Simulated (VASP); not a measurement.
# MnSi (P2_13) in VASP: notebook

The runs below take MnSi through single point, with PBE+D4.

Program: VASP 6.6.1. These are calculated values, not measurements. Logs are shortened: lines on timing, memory, paths and dates and some standing lists are left out, and cuts for length are marked.

## (1) The cell of the first run

The structure is cubic, space group P2_13 (No. 198). The conventional cell has a = 4.588 Å, b = 4.588 Å, c = 4.588 Å, α = 90.00°, β = 90.00°, γ = 90.00°. Within 3.1 Å of Mn (site symmetry 3) lie 7 Si at 2.32 to 2.55 Å and 6 Mn at 2.81 Å. Si (site symmetry 3) has 7 Mn at 2.32 to 2.55 Å and 6 Si at 2.83 Å within 3.1 Å.

## (2) Single point, PBE+D4, collinear spin, ferromagnetic start

The input, INCAR:

```
SYSTEM = MnSi
PREC = Accurate
ENCUT = 520
EDIFF = 1E-6
ISMEAR = -1
SIGMA = 0.1
LREAL = .False.
LASPH = .True.
NELM = 150
ALGO = Normal
ISIF = 2
LWAVE = .False.
LCHARG = .True.
ISPIN = 2
MAGMOM = 2.8 2.8 2.8 2.8 0 0 0 0
LORBIT = 11
LMAXMIX = 4
GGA = PE
IVDW = 13
LELF = .True.
LVHAR = .True.
NBANDS = 48
```

The input, KPOINTS:

```
regular mesh
0
Gamma
  6 6 6
  0 0 0
```

The input, POSCAR:

```
MnSi
1.0
    4.5880725494      0.0000000000      0.0000000000
    0.0000000000      4.5880725494      0.0000000000
    0.0000000000      0.0000000000      4.5880725494
Mn Si
4 4
Direct
    0.1380000000      0.1380000000      0.1380000000
    0.3620000000      0.8620000000      0.6380000000
    0.6380000000      0.3620000000      0.8620000000
    0.8620000000      0.6380000000      0.3620000000
    0.8460000000      0.8460000000      0.8460000000
    0.6540000000      0.1540000000      0.3460000000
    0.3460000000      0.6540000000      0.1540000000
    0.1540000000      0.3460000000      0.6540000000
```

Potentials or basis: VASP PAW PBE potentials, release 64 (Mn_pv, Si).

Run with:

```bash
$ cat potpaw_PBE.64/Mn_pv/POTCAR potpaw_PBE.64/Si/POTCAR > POTCAR
$ mpirun -np 1 vasp_std > vasp.out
```

OUTCAR:

```text
SYSTEM = MnSi
   PREC = Accurate
   ENCUT = 520
   EDIFF = 1E-6
   ISMEAR = -1
   LREAL = .False.
   LASPH = .True.
   NELM = 150
   ISIF = 2
   ISPIN = 2
   LORBIT = 11
   GGA = PE
   IVDW = 13

 ion  position               nearest neighbor table
   1  0.138  0.138  0.138-   5 2.32   6 2.42   7 2.42   8 2.42   7 2.55   8 2.55   6 2.55   3 2.81
                             4 2.81   2 2.81   2 2.81   4 2.81   3 2.81
   2  0.362  0.862  0.638-   6 2.32   5 2.42   7 2.42   8 2.42   7 2.55   8 2.55   5 2.55   1 2.81
                             1 2.81   3 2.81   3 2.81   4 2.81   4 2.81
   3  0.638  0.362  0.862-   7 2.32   6 2.42   5 2.42   8 2.42   8 2.55   6 2.55   5 2.55   1 2.81
                             4 2.81   2 2.81   2 2.81   4 2.81   1 2.81
   4  0.862  0.638  0.362-   8 2.32   6 2.42   7 2.42   5 2.42   6 2.55   5 2.55   7 2.55   1 2.81
                             3 2.81   2 2.81   1 2.81   2 2.81   3 2.81
   5  0.846  0.846  0.846-   1 2.32   2 2.42   3 2.42   4 2.42   3 2.55   4 2.55   2 2.55   6 2.83
                             7 2.83   8 2.83   6 2.83   8 2.83   7 2.83
   6  0.654  0.154  0.346-   2 2.32   1 2.42   3 2.42   4 2.42   3 2.55   4 2.55   1 2.55   8 2.83
                             5 2.83   5 2.83   7 2.83   7 2.83   8 2.83
   7  0.346  0.654  0.154-   3 2.32   2 2.42   1 2.42   4 2.42   4 2.55   2 2.55   1 2.55   8 2.83
                             5 2.83   8 2.83   6 2.83   6 2.83   5 2.83
   8  0.154  0.346  0.654-   4 2.32   2 2.42   3 2.42   1 2.42   2 2.55   1 2.55   3 2.55   7 2.83
                             5 2.83   7 2.83   5 2.83   6 2.83   6 2.83

  LATTYP: Found a simple cubic cell.
 ALAT       =     4.5880725494

  Lattice vectors:

 A1 = (   4.5880725494,   0.0000000000,   0.0000000000)
 A2 = (   0.0000000000,   4.5880725494,   0.0000000000)
 A3 = (   0.0000000000,   0.0000000000,   4.5880725494)

Analysis of symmetry for initial positions (statically):
=====================================================================
 Subroutine PRICEL returns:
 Original cell was already a primitive cell.

 Routine SETGRP: Setting up the symmetry group for a
 simple cubic supercell.

 Subroutine GETGRP returns: Found 12 space group operations
 (whereof  3 operations were pure point group operations)
 out of a pool of 48 trial point group operations.

The static configuration has the point symmetry C_3 .
 The point group associated with its full space group is T   .

Analysis of symmetry for dynamics (positions and initial velocities):
=====================================================================
 Subroutine PRICEL returns:
 Original cell was already a primitive cell.

 Routine SETGRP: Setting up the symmetry group for a
 simple cubic supercell.

 Subroutine GETGRP returns: Found 12 space group operations
 (whereof  3 operations were pure point group operations)
 out of a pool of 48 trial point group operations.

The dynamic configuration has the point symmetry C_3 .
 The point group associated with its full space group is T   .

Analysis of structural, dynamic, and magnetic symmetry:
=====================================================================
 Subroutine PRICEL returns:
 Original cell was already a primitive cell.

 Routine SETGRP: Setting up the symmetry group for a
 simple cubic supercell.

 Subroutine GETGRP returns: Found 12 space group operations
 (whereof  3 operations were pure point group operations)
 out of a pool of 48 trial point group operations.

The overall configuration has the point symmetry C_3 .
 The point group associated with its full space group is T   .

 Subroutine INISYM returns: Found 12 space group operations
 (whereof  3 operations are pure point group operations),
 and found     1 'primitive' translations

----------------------------------------------------------------------------------------

                                     Primitive cell

  volume of cell :      96.5808

  direct lattice vectors                    reciprocal lattice vectors
     4.588072549  0.000000000  0.000000000     0.217956449  0.000000000  0.000000000
     0.000000000  4.588072549  0.000000000     0.000000000  0.217956449  0.000000000
     0.000000000  0.000000000  4.588072549     0.000000000  0.000000000  0.217956449

  length of vectors
     4.588072549  4.588072549  4.588072549     0.217956449  0.217956449  0.217956449

  position of ions in fractional coordinates (direct lattice)
     0.138000000  0.138000000  0.138000000
     0.362000000  0.862000000  0.638000000
     0.638000000  0.362000000  0.862000000
     0.862000000  0.638000000  0.362000000
     0.846000000  0.846000000  0.846000000
     0.654000000  0.154000000  0.346000000
[... 80 lines left out ...]
   LSORBIT =      F    spin-orbit coupling
   LASPH  =      T    aspherical Exc in radial PAW
   ENCUT  =  520.0 eV  38.22 Ry    6.18 a.u.   8.53  8.53  8.53*2*pi/ulx,y,z
   NELM   =    150;   NELMIN=  2; NELMDL= -5     # of ELM steps
   EDIFF  = 0.1E-05   stopping-criterion for ELM
   LREAL  =      F    real-space projection
   EDIFFG = 0.1E-04   stopping-criterion for IOM
   NSW    =      0    number of steps for IOM
   IBRION =     -1    ionic relax: 0-MD 1-quasi-New 2-CG
   NFREE  =      0    steps in history (QN), initial steepest desc. (CG)
   ISIF   =      2    stress and relaxation
   ISYM   =      2    0-nonsym 1-usesym 2-fastsym
   POTIM  = 0.5000    time-step for ionic-motion
   TEBEG  =    0.0;   TEEND  =   0.0 temperature during run
   PSTRESS=    0.0 pullay stress
   NELECT =      68.0000    total number of electrons
   NUPDOWN=      -1.0000    fix difference up-down
   EMIN   =  10.00;   EMAX   =-10.00  energy-range for DOS
   EFERMI =   0.00;   METHOD = LEGACY
   ISMEAR =    -1;   SIGMA  =   0.10  broadening in eV -4-tet -1-fermi 0-gaus
   EFERMI_NEDOS =   21; number of points for ismear=-14 and -15
   IALGO  =     38    algorithm
   IMIX   =      4    mixing-type and parameters
     AMIX     =   0.40;   BMIX     =  1.00
     AMIX_MAG =   1.60;   BMIX_MAG =  1.00
  volume/ion in A,a.u.               =      12.07        81.47
  Fermi-wavevector in a.u.,A,eV,Ry     =   1.456401  2.752198 28.859356  2.121103
  Thomas-Fermi vector in A             =   2.573323
   LORBIT       =     11    0 simple, 1 ext, 2 COOP (PROOUT), +10 PAW based schemes
   GGA     = PE    functional components
   LHFCALC =     F    Hartree Fock is set to
   AEXX    =    0.0000 exact exchange contribution
   IVDW    =    13    specifies the selected vdW correction
   LEPSILON=     F    determine dielectric tensor
   LRPA    =     F    only Hartree local field effects (RPA)
 spin polarized calculation
  energy-cutoff  :      520.00
  volume of cell :       96.58
 maximum number of plane-waves:      2629
 NGX is ok and might be reduce to    36

 number of electron      68.0000000 magnetization      11.2000000

 number of electron      68.0000042 magnetization       4.0884913

 Free energy of the ion-electron system (eV)
  ---------------------------------------------------
  ext. energy  EPLUGINS =         0.00000000
  ---------------------------------------------------
  free energy    TOTEN  =       -61.37160128 eV

  energy without entropy =      -61.17457872  energy(sigma->0) =      -61.27309000

 E-fermi :  10.5561     XC(G=0): -12.5899

 val. band max:       10.5179659669   @ k =   0.3333   0.1667   0.1667
 cond. band min:      10.5608457687   @ k =   0.3333   0.3333   0.3333
 fundamental gap:      0.0428798017
 Fermi energy:        10.5560855711

 spin component 1

 k-point     1 :       0.0000    0.0000    0.0000
  band No.  band energies     occupation
      1     -37.8933      1.00000
      2     -37.8933      1.00000
      3     -37.8933      1.00000
      4     -37.8319      1.00000
      5     -37.8319      1.00000
      6     -37.8274      1.00000
[... 1165 lines left out ...]
     45      16.2020      0.00000
     46      16.2020      0.00000
 Fermi energy:        10.5560855711

 spin component 2

 k-point     1 :       0.0000    0.0000    0.0000
  band No.  band energies     occupation
      1     -36.8316      1.00000
      2     -36.8316      1.00000
      3     -36.8316      1.00000
      4     -36.7594      1.00000
      5     -36.6206      1.00000
      6     -36.6206      1.00000
[... 1165 lines left out ...]
     45      16.4674      0.00000
     46      16.4674      0.00000
 [bands above 46 left out]

------------------------ aborting loop because EDIFF is reached ----------------------------------------

  DFT-D4 for vdW energy calculation

  Edisp (eV):   -3.55612

  FORCE on cell =-STRESS in cart. coord.  units (eV):
  Direction    XX          YY          ZZ          XY          YZ          ZX
  --------------------------------------------------------------------------------------
  -------------------------------------------------------------------------------------
  Total      -8.82705    -8.82705    -8.82705     0.00000     0.00000     0.00000
  in kB    -146.43174  -146.43174  -146.43174     0.00000     0.00000     0.00000
  external pressure =     -146.43 kB  Pullay stress =        0.00 kB

 VOLUME and BASIS-vectors are now :
 -----------------------------------------------------------------------------
  energy-cutoff  :      520.00
  volume of cell :       96.58
      direct lattice vectors                 reciprocal lattice vectors
     4.588072549  0.000000000  0.000000000     0.217956449  0.000000000  0.000000000
     0.000000000  4.588072549  0.000000000     0.000000000  0.217956449  0.000000000
     0.000000000  0.000000000  4.588072549     0.000000000  0.000000000  0.217956449

 POSITION                                       TOTAL-FORCE (eV/Angst)
 -----------------------------------------------------------------------------------
      0.63315      0.63315      0.63315        -0.166053     -0.166053     -0.166053
      1.66088      3.95492      2.92719         0.166053      0.166053     -0.166053
      2.92719      1.66088      3.95492        -0.166053      0.166053      0.166053
      3.95492      2.92719      1.66088         0.166053     -0.166053      0.166053
      3.88151      3.88151      3.88151        -0.068161     -0.068161     -0.068161
      3.00060      0.70656      1.58747         0.068161      0.068161     -0.068161
      1.58747      3.00060      0.70656        -0.068161      0.068161      0.068161
      0.70656      1.58747      3.00060         0.068161     -0.068161      0.068161
 -----------------------------------------------------------------------------------
    total drift:                               -0.000001     -0.000000      0.000000

  FREE ENERGIE OF THE ION-ELECTRON SYSTEM (eV)
  ---------------------------------------------------
  free  energy   TOTEN  =       -64.9277189119 eV

  energy  without entropy=      -64.7306963556  energy(sigma->0) =      -64.82920763

 total charge

# of ion       s       p       d       tot
------------------------------------------
    1        0.318   6.356   5.245  11.919
    2        0.318   6.356   5.245  11.919
    3        0.318   6.356   5.245  11.919
    4        0.318   6.356   5.245  11.919
    5        0.742   0.876   0.000   1.618
    6        0.742   0.876   0.000   1.618
    7        0.742   0.876   0.000   1.618
    8        0.742   0.876   0.000   1.618
--------------------------------------------------
tot          4.239  28.926  20.981  54.146

 magnetization (x)

# of ion       s       p       d       tot
------------------------------------------
    1        0.001   0.005   1.092   1.098
    2        0.001   0.005   1.092   1.098
    3        0.001   0.005   1.092   1.098
    4        0.001   0.005   1.092   1.098
    5       -0.014  -0.041   0.000  -0.055
    6       -0.014  -0.041   0.000  -0.055
    7       -0.014  -0.041   0.000  -0.055
    8       -0.014  -0.041   0.000  -0.055
--------------------------------------------------
tot         -0.055  -0.142   4.370   4.173
```

Run time: 3.3 min. Hardware: 1 thread of Intel Xeon 8481C, shared host; peak memory 0.34 GiB.

Results:

```yaml
Free_energy: -64.9277 eV
Pressure: -14.6 GPa
Largest_force: 0.288 eV/Å
Net_moment: 4.09 μB per cell
Site_moments: Mn +1.10; Si -0.06 μB
Valence_electrons_inside_the_program's_atomic_spheres: Mn 11.92; Si 1.62
Dispersion_energy_per_atom: -0.445 eV
```

Forces in eV/Å, atoms in the order of the input:
```
Mn  -0.166 -0.166 -0.166
Mn   0.166  0.166 -0.166
Mn  -0.166  0.166  0.166
Mn   0.166 -0.166  0.166
Si  -0.068 -0.068 -0.068
Si   0.068  0.068 -0.068
Si  -0.068  0.068  0.068
Si   0.068 -0.068  0.068
```

Levels at points of the mesh, in eV from the Fermi level:
Spin up:
```tsv
k point	band 32	band 33	band 34	band 35	band 36	band 37	band 38	band 39	band 40	band 41
(0.00, 0.00, 0.00)	-0.44	-0.44	-0.44	-0.39	-0.39	0.61	0.61	0.61	2.67	2.67
(0.50, 0.00, 0.00)	-1.31	-0.67	-0.67	-0.21	-0.21	0.17	0.17	1.64	1.64	1.91
(0.50, 0.50, 0.00)	-1.29	-1.07	-1.07	-0.64	-0.64	0.61	0.61	1.12	1.12	2.46
(0.50, 0.50, 0.50)	-0.94	-0.75	-0.75	-0.75	-0.75	0.46	0.46	0.46	0.46	4.99
```
Spin down:
```csv
k point,band 30,band 31,band 32,band 33,band 34,band 35
"(0.00, 0.00, 0.00)",-1.35,-1.35,0.64,0.64,0.64,0.95
"(0.50, 0.00, 0.00)",-1.12,-0.38,-0.38,0.58,0.58,0.86
"(0.50, 0.50, 0.00)",-0.56,-0.46,-0.46,-0.24,-0.24,0.59
"(0.50, 0.50, 0.50)",0.08,0.08,0.08,0.23,0.23,0.23
```

Caveat: the cell stands under tension.

## (3) Single point, PBE+D4, collinear spin, ferromagnetic start

This run uses another cell than the first one, of 12.39 Å³/atom.

The input, INCAR:

```
SYSTEM = MnSi
PREC = Accurate
ENCUT = 520
EDIFF = 1E-6
ISMEAR = -1
SIGMA = 0.1
LREAL = .FALSE.
LASPH = .TRUE.
NELM = 150
ALGO = Normal
ISIF = 2
LWAVE = .FALSE.
LCHARG = .TRUE.
ISPIN = 2
MAGMOM = 2.8 2.8 2.8 2.8 0 0 0 0
LORBIT = 11
LMAXMIX = 4
GGA = PE
IVDW = 13
LELF = .TRUE.
LVHAR = .TRUE.
NBANDS = 48
```

The input, KPOINTS:

```
regular mesh
0
G
  6 6 6
  0 0 0
```

POSCAR: that of step 2 with these lines changed.

```diff
@@ -2,5 +2,5 @@
 1.0
-    4.5880725494      0.0000000000      0.0000000000
-    0.0000000000      4.5880725494      0.0000000000
-    0.0000000000      0.0000000000      4.5880725494
+    4.6274570727      0.0000000000      0.0000000000
+    0.0000000000      4.6274570727      0.0000000000
+    0.0000000000      0.0000000000      4.6274570727
 Mn Si
```

Potentials or basis: VASP PAW PBE potentials, release 64 (Mn_pv, Si).

Run with:

```bash
$ cat potpaw_PBE.64/Mn_pv/POTCAR potpaw_PBE.64/Si/POTCAR > POTCAR
$ mpirun -np 1 vasp_std > vasp.out
```

Wall time 3.8 min (1 thread of Intel Xeon 8481C, shared host); peak memory 0.34 GiB.

The run converged. Its results:

```yaml
Free_energy: -64.6711 eV
Pressure: -18.1 GPa
Largest_force: 0.332 eV/Å
Net_moment: 4.44 μB per cell
Site_moments: Mn +1.20; Si -0.06 μB
Valence_electrons_inside_the_program's_atomic_spheres: Mn 11.87; Si 1.60
Dispersion_energy_per_atom: -0.434 eV
```

Forces on the atoms (eV/Å):
```
Mn  -0.192 -0.192 -0.192
Mn   0.192  0.192 -0.192
Mn  -0.192  0.192  0.192
Mn   0.192 -0.192  0.192
Si  -0.074 -0.074 -0.074
Si   0.074  0.074 -0.074
Si  -0.074  0.074  0.074
Si   0.074 -0.074  0.074
```

Levels at points of the mesh, in eV from the Fermi level:
Spin up:
| k point | band 32 | band 33 | band 34 | band 35 | band 36 | band 37 | band 38 | band 39 | band 40 | band 41 |
| --- | --- | --- | --- | --- | --- | --- | --- | --- | --- | --- |
| (0.00, 0.00, 0.00) | -0.51 | -0.51 | -0.51 | -0.46 | -0.46 | 0.50 | 0.50 | 0.50 | 2.50 | 2.50 |
| (0.50, 0.00, 0.00) | -1.34 | -0.73 | -0.73 | -0.28 | -0.28 | 0.08 | 0.08 | 1.51 | 1.51 | 1.74 |
| (0.50, 0.50, 0.00) | -1.32 | -1.10 | -1.10 | -0.70 | -0.70 | 0.51 | 0.51 | 1.00 | 1.00 | 2.28 |
| (0.50, 0.50, 0.50) | -0.99 | -0.81 | -0.81 | -0.81 | -0.81 | 0.36 | 0.36 | 0.36 | 0.36 | 4.79 |
Spin down:
| k point | band 28 | band 29 | band 30 | band 31 | band 32 | band 33 | band 34 | band 35 | band 36 | band 37 |
| --- | --- | --- | --- | --- | --- | --- | --- | --- | --- | --- |
| (0.00, 0.00, 0.00) | -1.67 | -1.30 | -1.30 | -1.30 | 0.66 | 0.66 | 0.66 | 0.97 | 0.97 | 1.45 |
| (0.50, 0.00, 0.00) | -1.63 | -1.06 | -1.06 | -0.33 | -0.33 | 0.61 | 0.61 | 0.87 | 0.87 | 1.01 |
| (0.50, 0.50, 0.00) | -0.86 | -0.51 | -0.51 | -0.40 | -0.40 | -0.20 | -0.20 | 0.61 | 0.61 | 1.36 |
| (0.50, 0.50, 0.50) | -1.68 | 0.12 | 0.12 | 0.12 | 0.12 | 0.27 | 0.27 | 0.27 | 0.27 | 1.18 |

Caveat: the cell stands under tension.
